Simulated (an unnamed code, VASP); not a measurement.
One calculation of SnSeO, two programs

```
Sn O Se
1.0
     3.41321    0.00000    0.00000
    -1.70660    2.95592    0.00000
     0.00000    0.00000   29.70917
Sn O Se
1 1 1
Direct
  0.33333 0.66667 0.31233
  0.66667 0.33333 0.34664
  0.66667 0.33333 0.24984
```

Alike in both runs: task single point; functional PBE; k mesh 6 × 6 × 1; occupations fermi-dirac, width 0.02 eV; no spin polarisation.

|  | VASP | unnamed code |
| --- | --- | --- |
| version | VASP 6.6.1 | unnamed code |
| potentials or method | VASP PAW PBE potentials, release 64 (Sn_d, O, Se) | plane waves, PAW |
| plane-wave cutoff (eV) | 520 | 420 |
| valence electrons in the cell | 26 | 36 |

```tsv
	VASP	unnamed code	unnamed code less VASP
rms of the force components (eV/Å)	0.235	0.220	-0.0155
```

Atom by atom the forces differ by 0.016 eV/Å (rms over components). The functional is the same, so the differences come from potentials, cutoffs and numerics. VASP's potentials hold 26 valence electrons a cell and the unnamed code's 36, so a difference there can come from the potentials and not from the codes.

Cost of the runs:

|  | VASP | unnamed code |
| --- | --- | --- |
| wall time | not given | 1.8 s |
| run on | 1 core | 4 threads |
| processor | Intel Xeon 6975P-C (Granite Rapids) | Arm Neoverse V2 |
| launch command | `mpirun -np 1 vasp_std > vasp.out` | `dft run input.yaml --threads 4 --pin off --max-ram 4608MiB --backend cpu --events-out ev --progress --plain --runs-dir out` |

Each time is that of a single run on a shared host, so it is rough. A run may also have computed things that aren't shown. The unnamed code was a development build.
